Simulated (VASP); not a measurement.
# SnBi2 (I4/mmm) in VASP: single point with PBE

Aim: the single point of SnBi2 with PBE.

Everything below comes from runs of VASP 6.6.1. Logs are shortened: lines on timing, memory, paths and dates and some standing lists are left out, and cuts for length are marked.

**1. The cell of the first run**

Symmetry: I4/mmm, No. 139, tetragonal system. The conventional cell has a = 4.173 Å, b = 4.173 Å, c = 10.581 Å, α = 90.00°, β = 90.00°, γ = 90.00°. Sn (site symmetry 4/mmm) has 10 Bi at 3.44 to 3.53 Å and 4 Sn at 4.17 Å within 4.5 Å. Bi (site symmetry 4mm) has 5 Sn at 3.44 to 3.53 Å and 9 Bi at 3.44 to 4.17 Å within 4.5 Å.

**2. Single point, PBE**

File INCAR:

```
ALGO = Fast
EDIFF = 1E-7
ENCUT = 520
GGA = PE
ISIF = 2
ISMEAR = 0
LASPH = True
LCHARG = False
LREAL = False
LWAVE = False
NBANDS = 29
NELM = 60
PREC = Accurate
SIGMA = 0.1
```

File KPOINTS:

```
k-points
0
Gamma
  6 6 6
```

File POSCAR:

```
SnBi2
1.0
   -2.0866501860      2.0866501860      5.2904481251
    2.0866501860     -2.0866501860      5.2904481251
    2.0866501860      2.0866501860     -5.2904481251
Sn Bi
1 2
Direct
    0.0000000000      0.0000000000      0.0000000000
    0.6664785415      0.6664785415      0.0000000000
    0.3335214585      0.3335214585      0.0000000000
```

Potentials or basis: VASP PAW PBE potentials, release 64 (Sn_d, Bi_d).

Command:

```
> cat potpaw_PBE.64/Sn_d/POTCAR potpaw_PBE.64/Bi_d/POTCAR > POTCAR
> mpirun -np 1 vasp_std > vasp.out
```

OUTCAR:

```text
EDIFF = 1E-7
   ENCUT = 520
   GGA = PE
   ISIF = 2
   ISMEAR = 0
   LASPH = True
   LREAL = False
   NELM = 60
   PREC = Accurate

 ion  position               nearest neighbor table
   1  0.000  0.000  0.000-   2 3.44   2 3.44   2 3.44   3 3.44   2 3.44   3 3.44   3 3.44   3 3.44
                             2 3.53   3 3.53
   2  0.666  0.666  0.000-   1 3.44   1 3.44   1 3.44   1 3.44   3 3.44   3 3.44   3 3.44   3 3.44
                             3 3.52   1 3.53
   3  0.334  0.334  0.000-   1 3.44   1 3.44   1 3.44   1 3.44   2 3.44   2 3.44   2 3.44   2 3.44
                             2 3.52   1 3.53

  LATTYP: Found a body centered tetragonal cell.
 ALAT       =     4.1733003720
 C/A-ratio  =     2.5353785510

  Lattice vectors:

 A1 = (  -2.0866501860,   2.0866501860,   5.2904481251)
 A2 = (   2.0866501860,  -2.0866501860,   5.2904481251)
 A3 = (   2.0866501860,   2.0866501860,  -5.2904481251)

Analysis of symmetry for initial positions (statically):
=====================================================================
 Subroutine PRICEL returns:
 Original cell was already a primitive cell.

 Routine SETGRP: Setting up the symmetry group for a
 body centered tetragonal supercell.

 Subroutine GETGRP returns: Found 16 space group operations
 (whereof 16 operations were pure point group operations)
 out of a pool of 16 trial point group operations.

The static configuration has the point symmetry D_4h.

Analysis of symmetry for dynamics (positions and initial velocities):
=====================================================================
 Subroutine PRICEL returns:
 Original cell was already a primitive cell.

 Routine SETGRP: Setting up the symmetry group for a
 body centered tetragonal supercell.

 Subroutine GETGRP returns: Found 16 space group operations
 (whereof 16 operations were pure point group operations)
 out of a pool of 16 trial point group operations.

The dynamic configuration has the point symmetry D_4h.

 Subroutine INISYM returns: Found 16 space group operations
 (whereof 16 operations are pure point group operations),
 and found     1 'primitive' translations

----------------------------------------------------------------------------------------

                                     Primitive cell

  volume of cell :      92.1408

  direct lattice vectors                    reciprocal lattice vectors
    -2.086650186  2.086650186  5.290448125     0.000000000  0.239618506  0.094509952
     2.086650186 -2.086650186  5.290448125     0.239618506  0.000000000  0.094509952
     2.086650186  2.086650186 -5.290448125     0.239618506  0.239618506  0.000000000

  length of vectors
     6.057809783  6.057809783  6.057809783     0.257583306  0.257583306  0.338871741

  position of ions in fractional coordinates (direct lattice)
     0.000000000  0.000000000  0.000000000
     0.666478541  0.666478541  0.000000000
     0.333521459  0.333521459  0.000000000

  ion indices of the primitive-cell ions
   primitive index   ion index
                 1           1
                 2           2
                 3           3

----------------------------------------------------------------------------------------

 KPOINTS: k-points

Automatic generation of k-mesh.
 Grid dimensions read from file:
 generate k-points for:    6    6    6

 Generating k-lattice:

  Cartesian coordinates                     Fractional coordinates (reciprocal lattice)
     0.000000000  0.039936418  0.015751659     0.166666667  0.000000000  0.000000000
     0.039936418  0.000000000  0.015751659     0.000000000  0.166666667  0.000000000
     0.039936418  0.039936418  0.000000000     0.000000000  0.000000000  0.166666667

  Length of vectors
     0.042930551  0.042930551  0.056478623

  Shift w.r.t. Gamma in fractional coordinates (k-lattice)
     0.000000000  0.000000000  0.000000000

 Subroutine IBZKPT returns following result:
 ===========================================

 Found     30 irreducible k-points:

 Following reciprocal coordinates:
            Coordinates               Weight
  0.000000  0.000000  0.000000      1.000000
  0.166667 -0.000000  0.000000      8.000000
  0.333333  0.000000 -0.000000      8.000000
  0.500000  0.000000  0.000000      4.000000
  0.166667  0.166667  0.000000      8.000000
  0.333333  0.166667 -0.000000     16.000000
[... 16 lines left out ...]
 -0.333333 -0.333333  0.166667      8.000000
 -0.166667 -0.333333  0.166667      8.000000
 [... further k-points ...]
   k-points           NKPTS =     30   k-points in BZ     NKDIM =     30   number of bands    NBANDS=     29
   number of dos      NEDOS =    301   number of ions     NIONS =      3
   total plane-waves  NPLWV = 110592
   dimension x,y,z NGX =    48 NGY =   48 NGZ =   48
   dimension x,y,z NGXF=    96 NGYF=   96 NGZF=   96
   ions per type =               1   2
   NGX,Y,Z   is equivalent  to a cutoff of  13.17, 13.17, 13.17 a.u.
   NGXF,Y,Z  is equivalent  to a cutoff of  26.35, 26.35, 26.35 a.u.
 SYSTEM =  unknown system
   PREC   = accura    normal or accurate (medium, high low for compatibility)
   ISTART =      0    job   : 0-new  1-cont  2-samecut
   ICHARG =      2    charge: 1-file 2-atom 10-const
   ISPIN  =      1    spin polarized calculation?
   LNONCOLLINEAR =      F non collinear calculations
   LSORBIT =      F    spin-orbit coupling
   LASPH  =      T    aspherical Exc in radial PAW
   ENCUT  =  520.0 eV  38.22 Ry    6.18 a.u.  11.26 11.26 11.26*2*pi/ulx,y,z
   NELM   =     60;   NELMIN=  2; NELMDL= -5     # of ELM steps
   EDIFF  = 0.1E-06   stopping-criterion for ELM
   LREAL  =      F    real-space projection
   EDIFFG = 0.1E-05   stopping-criterion for IOM
   NSW    =      0    number of steps for IOM
   IBRION =     -1    ionic relax: 0-MD 1-quasi-New 2-CG
   NFREE  =      0    steps in history (QN), initial steepest desc. (CG)
   ISIF   =      2    stress and relaxation
   ISYM   =      2    0-nonsym 1-usesym 2-fastsym
   POTIM  = 0.5000    time-step for ionic-motion
   TEBEG  =    0.0;   TEEND  =   0.0 temperature during run
   PSTRESS=    0.0 pullay stress
   NELECT =      44.0000    total number of electrons
   NUPDOWN=      -1.0000    fix difference up-down
   EMIN   =  10.00;   EMAX   =-10.00  energy-range for DOS
   EFERMI =   0.00;   METHOD = LEGACY
   ISMEAR =     0;   SIGMA  =   0.10  broadening in eV -4-tet -1-fermi 0-gaus
   EFERMI_NEDOS =   21; number of points for ismear=-14 and -15
   IALGO  =     68    algorithm
   IMIX   =      4    mixing-type and parameters
     AMIX     =   0.40;   BMIX     =  1.00
     AMIX_MAG =   1.60;   BMIX_MAG =  1.00
  volume/ion in A,a.u.               =      30.71       207.27
  Fermi-wavevector in a.u.,A,eV,Ry     =   1.279603  2.418098 22.277948  1.637383
  Thomas-Fermi vector in A             =   2.412079
   LORBIT       =      0    0 simple, 1 ext, 2 COOP (PROOUT), +10 PAW based schemes
   GGA     = PE    functional components
   LHFCALC =     F    Hartree Fock is set to
   AEXX    =    0.0000 exact exchange contribution
   IVDW    =     0    specifies the selected vdW correction
   LEPSILON=     F    determine dielectric tensor
   LRPA    =     F    only Hartree local field effects (RPA)
 non-spin polarized calculation
 RMM-DIIS sequential band-by-band and
 Gauss-broadening in eV      SIGMA  =   0.10
  energy-cutoff  :      520.00
  volume of cell :       92.14
 maximum number of plane-waves:      2496
 NGX is ok and might be reduce to    48

 number of electron      43.9999993 magnetization

 Free energy of the ion-electron system (eV)
  ---------------------------------------------------
  ext. energy  EPLUGINS =         0.00000000
  ---------------------------------------------------
  free energy    TOTEN  =       -11.32076322 eV

  energy without entropy =      -11.31220305  energy(sigma->0) =      -11.31648313

 E-fermi :   7.5612     XC(G=0): -10.1667

 val. band max:        7.5155235078   @ k =  -0.1667   0.5000   0.1667
 cond. band min:       7.5635035127   @ k =  -0.1667   0.3333   0.1667
 fundamental gap:      0.0479800049
 Fermi energy:         7.5612388711

 k-point     1 :       0.0000    0.0000    0.0000
  band No.  band energies     occupation
      1     -15.3549      2.00000
      2     -15.3421      2.00000
      3     -15.3273      2.00000
      4     -15.3273      2.00000
      5     -15.3147      2.00000
      6     -15.3038      2.00000
[... 21 lines left out ...]
     28      12.7814      0.00000
     29      14.2859      0.00000

 k-point     2 :       0.1667   -0.0000    0.0000
  band No.  band energies     occupation
      1     -15.3593      2.00000
      2     -15.3421      2.00000
      3     -15.3345      2.00000
      4     -15.3275      2.00000
      5     -15.3201      2.00000
      6     -15.2903      2.00000
[... 21 lines left out ...]
     28      13.2580      0.00000
     29      13.3775      0.00000

 k-point     3 :       0.3333    0.0000   -0.0000
  band No.  band energies     occupation
      1     -15.3676      2.00000
      2     -15.3502      2.00000
      3     -15.3489      2.00000
      4     -15.3340      2.00000
      5     -15.3045      2.00000
      6     -15.2885      2.00000
[... 21 lines left out ...]
     28      14.7653      0.00000
     29      14.8181      0.00000

 k-point     4 :       0.5000    0.0000    0.0000
  band No.  band energies     occupation
      1     -15.3716      2.00000
      2     -15.3584      2.00000
      3     -15.3517      2.00000
      4     -15.3388      2.00000
      5     -15.2972      2.00000
      6     -15.2789      2.00000
[... 597 lines left out ...]
     28      13.9089      0.00000
     29      14.0829      0.00000

 k-point    23 :      -0.3333   -0.3333    0.1667
  band No.  band energies     occupation
      1     -15.3623      2.00000
      2     -15.3614      2.00000
      3     -15.3522      2.00000
      4     -15.3365      2.00000
      5     -15.3221      2.00000
      6     -15.2748      2.00000
[... 21 lines left out ...]
     28      12.6067      0.00000
     29      14.5207      0.00000

 k-point    24 :      -0.1667   -0.3333    0.1667
  band No.  band energies     occupation
      1     -15.3578      2.00000
      2     -15.3570      2.00000
      3     -15.3440      2.00000
      4     -15.3391      2.00000
      5     -15.3259      2.00000
      6     -15.2815      2.00000
[... 21 lines left out ...]
     28      12.4767      0.00000
     29      14.2145      0.00000

 [... further k-points ...]

------------------------ aborting loop because EDIFF is reached ----------------------------------------

  FORCE on cell =-STRESS in cart. coord.  units (eV):
  Direction    XX          YY          ZZ          XY          YZ          ZX
  --------------------------------------------------------------------------------------
  -------------------------------------------------------------------------------------
  Total       -0.0136322     -0.0136322      0.0745242      0.0000000      0.0000000      0.0000000
  in kB       -0.2370410     -0.2370410      1.2958541      0.0000000      0.0000000      0.0000000
  external PRESSURE =       0.2739240 kB  Pullay stress =       0.0000000 kB

 VOLUME and BASIS-vectors are now :
 -----------------------------------------------------------------------------
  energy-cutoff  :      520.00
  volume of cell :       92.14
      direct lattice vectors                 reciprocal lattice vectors
    -2.086650186  2.086650186  5.290448125     0.000000000  0.239618506  0.094509952
     2.086650186 -2.086650186  5.290448125     0.239618506  0.000000000  0.094509952
     2.086650186  2.086650186 -5.290448125     0.239618506  0.239618506  0.000000000

 POSITION                                       TOTAL-FORCE (eV/Angst)
 -----------------------------------------------------------------------------------
      0.00000      0.00000      0.00000        -0.000000     -0.000000      0.000000
      0.00000      0.00000      7.05194         0.000000      0.000000      0.019331
      0.00000      0.00000      3.52896        -0.000000     -0.000000     -0.019331
 -----------------------------------------------------------------------------------
    total drift:                                0.000000      0.000000     -0.000000

  FREE ENERGIE OF THE ION-ELECTRON SYSTEM (eV)
  ---------------------------------------------------
  free  energy   TOTEN  =       -11.3207632183 eV

  energy  without entropy=      -11.3122030496  energy(sigma->0) =      -11.31648313
```

It took 2.5 min on 1 thread of Intel Xeon (Emerald Rapids), shared host; peak memory 0.35 GiB.

What came out:

```
Free energy            : -11.3208 eV
Pressure               : 0.0 GPa
Largest force          : 0.019 eV/Å
Band gap on the k mesh : zero (bands 22 and 23 overlap by 4.01 eV)
```

Forces on the atoms (eV/Å):
```
Sn   0.000  0.000  0.000
Bi   0.000  0.000  0.019
Bi   0.000  0.000 -0.019
```

Caveat: spin-orbit coupling is left out, which moves the levels of the heavy elements.

The gap in the log of VASP goes by the Fermi energy; the results here count the filled bands.